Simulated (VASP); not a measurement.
Wanted: the native input for a VASP 6.6.1 run.

- Task: single point
- Functional: HF
- Potentials or basis: VASP PAW PBE potentials, release 64 (Ga_d, N)
- Cutoff: 520 eV
- k mesh: 3 × 3 × 3
- Occupations: gaussian, width 0.01 eV
- Spin: no spin polarisation
- Dipole correction: no
- Grid for exact exchange (PRECFOCK): Normal
- Further INCAR settings: ALGO = Normal; EDIFF = 1e-06; NBANDS = 16
- Share of exact exchange: 1

Crystal: GaN.

```
Ga N
1.0
     0.00000    2.23000    2.23000
     2.23000    0.00000    2.23000
     2.23000    2.23000    0.00000
Ga N
1 1
Cartesian
  0.0000 0.0000 0.0000
  1.0838 1.1328 1.1641
```

These files were run (other wordings do the same):

POSCAR

```
GaN
1.0
    0.0000000000      2.2300000000      2.2300000000
    2.2300000000      0.0000000000      2.2300000000
    2.2300000000      2.2300000000      0.0000000000
Ga N
1 1
Direct
    0.0000000000      0.0000000000      0.0000000000
    0.2720000000      0.2500000000      0.2360000000
```

INCAR.step1

```
PREC = Accurate ; ENCUT = 520
EDIFF = 1E-5 ; ISMEAR = 0
SIGMA = 0.01 ; LREAL = False
LASPH = True ; NELM = 120
ALGO = Normal ; ISIF = 2
LWAVE = True ; LCHARG = False
NBANDS = 16 ; GGA = PE
GGA_COMPAT = False
```

INCAR.step2

```
PREC = Accurate ; ENCUT = 520
EDIFF = 1E-6 ; ISMEAR = 0
SIGMA = 0.01 ; LREAL = False
LASPH = True ; NELM = 120
ALGO = Normal ; ISIF = 2
LWAVE = False ; LCHARG = False
GGA = PE ; LHFCALC = True
AEXX = 1.0 ; ALDAC = 0.0
AGGAC = 0.0 ; PRECFOCK = Normal
NBANDS = 16 ; ISTART = 1
GGA_COMPAT = False
```

KPOINTS

```
regular mesh
0
Gamma
  3 3 3
```

Potentials or basis: VASP PAW PBE potentials, release 64 (Ga_d, N).

Command:

```sh
$ cat potpaw_PBE.64/Ga_d/POTCAR potpaw_PBE.64/N/POTCAR > POTCAR
$ cp INCAR.step1 INCAR
$ mpirun -np 1 vasp_std > vasp.out
$ cp INCAR.step2 INCAR
$ mpirun -np 1 vasp_std > vasp.out
```

It gave:

The pressure is 7.5 GPa, the largest force is 1.042 eV/Å and the band gap on the k mesh is 11.36 eV.

Caveat: the k points lie up to 0.81 Å⁻¹ apart; the PAW data sets were made with another functional, which shifts forces and pressure a little.

Wall time 10 min on 1 thread of AMD EPYC 7571, with other jobs on the host, peak memory 0.12 GiB.
